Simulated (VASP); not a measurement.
Wanted: the native input for a VASP 6.6.1 run.

- Task: single point
- Functional: r2SCAN
- Potentials or basis: VASP PAW PBE potentials, release 64 (Se, Na_pv, Pd)
- Cutoff: 520 eV
- k mesh: 3 × 3 × 3, shifted
- Occupations: gaussian, width 0.0266 eV
- Spin: no spin polarisation
- Dipole correction: no
- Further INCAR settings: ALGO = Normal; EDIFF = 1e-07; NBANDS = 49

The system is Na6PdSe4 (a cell with a defect).

```
CELL_PARAMETERS angstrom
3.89077 2.23784 5.67100
-3.79799 2.16275 5.63710
-0.01864 -4.42406 5.66334
ATOMIC_POSITIONS crystal
Se 0.11292 0.14176 0.14736
Se 0.35880 0.35717 0.35222
Se 0.85970 0.86016 0.87064
Se 0.64995 0.63933 0.63649
Na 0.95895 0.52029 0.28020
Na 0.24523 0.97345 0.53494
Na 0.52111 0.25684 0.98634
Na 0.02780 0.47833 0.75139
Na 0.74935 0.02783 0.47423
Na 0.49338 0.74110 0.02142
Pd 0.49121 0.50313 0.51658
```

These files were run (other wordings do the same):

POSCAR

```
Na6PdSe4
1.0
    3.8907720000      2.2378440000      5.6710010000
   -3.7979870000      2.1627490000      5.6371000000
   -0.0186410000     -4.4240620000      5.6633440000
Se Na Pd
4 6 1
Direct
    0.1129210000      0.1417640000      0.1473640000
    0.3588030000      0.3571710000      0.3522230000
    0.8597010000      0.8601570000      0.8706370000
    0.6499530000      0.6393270000      0.6364890000
    0.9589490000      0.5202920000      0.2801970000
    0.2452270000      0.9734450000      0.5349360000
    0.5211050000      0.2568370000      0.9863360000
    0.0278050000      0.4783270000      0.7513860000
    0.7493530000      0.0278280000      0.4742290000
    0.4933830000      0.7411010000      0.0214160000
    0.4912090000      0.5031260000      0.5165850000
```

INCAR.step1

```
SYSTEM = Na6PdSe4
PREC = Accurate
ENCUT = 520
ISMEAR = 0
SIGMA = 0.0266
LREAL = .False.
LASPH = .True.
NELM = 100
NBANDS = 49
GGA = PE
ALGO = Normal
EDIFF = 1E-4
LWAVE = .True.
LCHARG = .False.
```

INCAR.step2

```
SYSTEM = Na6PdSe4
PREC = Accurate
ENCUT = 520
EDIFF = 1E-7
ISMEAR = 0
SIGMA = 0.0266
LREAL = .False.
LASPH = .True.
NELM = 100
ALGO = Normal
ISIF = 2
LWAVE = .False.
LCHARG = .False.
METAGGA = R2SCAN
LMIXTAU = .True.
NBANDS = 49
ISTART = 1
```

KPOINTS

```
Automatic mesh
0
Gamma
  3 3 3
  0.5 0.5 0
```

Potentials or basis: VASP PAW PBE potentials, release 64 (Se, Na_pv, Pd).

The run is started by

```bash
$ cat potpaw_PBE.64/Se/POTCAR potpaw_PBE.64/Na_pv/POTCAR potpaw_PBE.64/Pd/POTCAR > POTCAR
$ cp INCAR.step1 INCAR
$ mpirun -np 1 vasp_std > vasp.out
$ cp INCAR.step2 INCAR
$ mpirun -np 1 vasp_std > vasp.out
```

Results of the run:

| Item | Value |
| --- | --- |
| Pressure | 0.6 GPa |
| Largest force | 1.548 eV/Å |
| Band gap on the k mesh | zero (bands 38 and 39 overlap by 0.09 eV) |

Caveat: the PAW data sets were made with another functional, which shifts forces and pressure a little.

It took 22 min on 1 thread of Intel(R) Xeon(R) Platinum 8259CL CPU @ 2.50GHz (Skylake/Cascade Lake) (shared host), peak memory 0.53 GiB.
